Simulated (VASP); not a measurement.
Wanted: the native input for a VASP 6.6.1 run.

| Quantity | Value |
| --- | --- |
| Task | single point |
| Functional | PBEsol |
| Potentials or basis | VASP PAW PBE potentials, release 64 (Zn, Se, H) |
| Cutoff | 400 eV |
| k mesh | 1 × 1 × 5 |
| Occupations | gaussian, width 0.05 eV |
| Spin | no spin polarisation |
| Dipole correction | no |
| Further INCAR settings | ALGO = Normal; EDIFF = 1e-06; NBANDS = 100 |

The structure of Zn9H4Se9 lies in POSCAR:

```
Zn9H4Se9
1.0
   27.8000000000      0.0000000000      0.0000000000
    0.0000000000      9.5000000000      0.0000000000
    0.0000000000      0.0000000000      5.2084461730
Zn Se H
9 9 4
Direct
    0.7850400640      0.4640334912      0.3044485389
    0.6402564367      0.4617549228      0.3447725752
    0.7082660285      0.5289038476      0.8426815547
    0.5000000000      0.4630281511      0.3434818324
    0.5698343993      0.5367826463      0.8441671917
    0.3597435633      0.4617549228      0.3447725752
    0.4301656007      0.5367826463      0.8441671917
    0.2149599360      0.4640334912      0.3044485389
    0.2917339715      0.5289038476      0.8426815547
    0.7105668106      0.3578516293      0.1689136175
    0.7810510685      0.6249052052      0.6709348792
    0.5700497421      0.3588651510      0.1608474857
    0.6399862367      0.6405888803      0.6611627241
    0.4299502579      0.3588651510      0.1608474857
    0.5000000000      0.6412427064      0.6603508033
    0.2894331894      0.3578516293      0.1689136175
    0.3600137633      0.6405888803      0.6611627241
    0.2189489315      0.6249052052      0.6709348792
    0.8327111415      0.4390584677      0.1566384430
    0.1672888585      0.4390584677      0.1566384430
    0.8128356176      0.5358391821      0.8378074871
    0.1871643824      0.5358391821      0.8378074871
```

The input as run:

INCAR

```
PREC = Accurate ; ENCUT = 400
EDIFF = 1E-6 ; ISMEAR = 0
SIGMA = 0.05 ; LREAL = F
LASPH = T ; NELM = 120
ALGO = Normal ; ISIF = 2
LWAVE = F ; LCHARG = F
GGA = PS ; NBANDS = 100
GGA_COMPAT = F
```

KPOINTS

```
Automatic mesh
0
Gamma
  1 1 5
```

Potentials or basis: VASP PAW PBE potentials, release 64 (Zn, Se, H).

Command:

```sh
$ cat potpaw_PBE.64/Zn/POTCAR potpaw_PBE.64/Se/POTCAR potpaw_PBE.64/H/POTCAR > POTCAR
$ mpirun -np 1 vasp_std > vasp.out
```

It gave:

| Quantity | Value |
| --- | --- |
| Largest force | 0.058 eV/Å |
| Band gap on the k mesh | 2.74 eV |

Caveat: the PAW data sets were made with another functional, which shifts forces and pressure a little.

Run time: 10 min on 1 thread of Oxide Virtual Turin-like Processor, with other jobs on the host, peak memory 0.93 GiB.
